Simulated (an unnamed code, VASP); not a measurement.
AlP: VASP beside the unnamed code

```
CELL_PARAMETERS angstrom
0.00000 2.74355 2.74355
2.74355 0.00000 2.74355
2.74355 2.74355 0.00000
ATOMIC_POSITIONS crystal
P 0.75000 0.75000 0.75000
Al 0.00000 0.00000 0.00000
```

Alike in both runs: task single point; functional LDA; k mesh 8 × 8 × 8; occupations fermi-dirac, width 0.05 eV; no spin polarisation.

```csv
,VASP,unnamed code
version,VASP 6.6.1,unnamed code
potentials or method,"VASP PAW LDA potentials, release 64 (P, Al)",unnamed-code PAW
plane-wave cutoff (eV),500,420
valence electrons in the cell,8,8
```

VASP gave:

* gap on the k mesh at the Fermi level (eV): 1.47
* least direct gap on the mesh (eV): 2.99
* pressure (GPa): -2.4

Q: Which values does the unnamed code return?

A: gap on the k mesh at the Fermi level (eV): 1.47; least direct gap on the mesh (eV): 2.98; pressure (GPa): -2.5.

LDA's correlation is that of Perdew and Zunger in VASP and of Perdew and Wang (1992) in the unnamed code.

Time and hardware:

- unnamed code: 0.84 s of wall time on 1 thread of an Intel Xeon at 2.3 GHz, started by `dft run input.yaml --threads 1 --pin off --max-ram 3584MiB --backend cpu --events-out ev --progress --plain --runs-dir out`.

Each run was timed once on a host shared with other jobs, which can slow it. A run may also have computed things that aren't shown. The unnamed code was a development build.
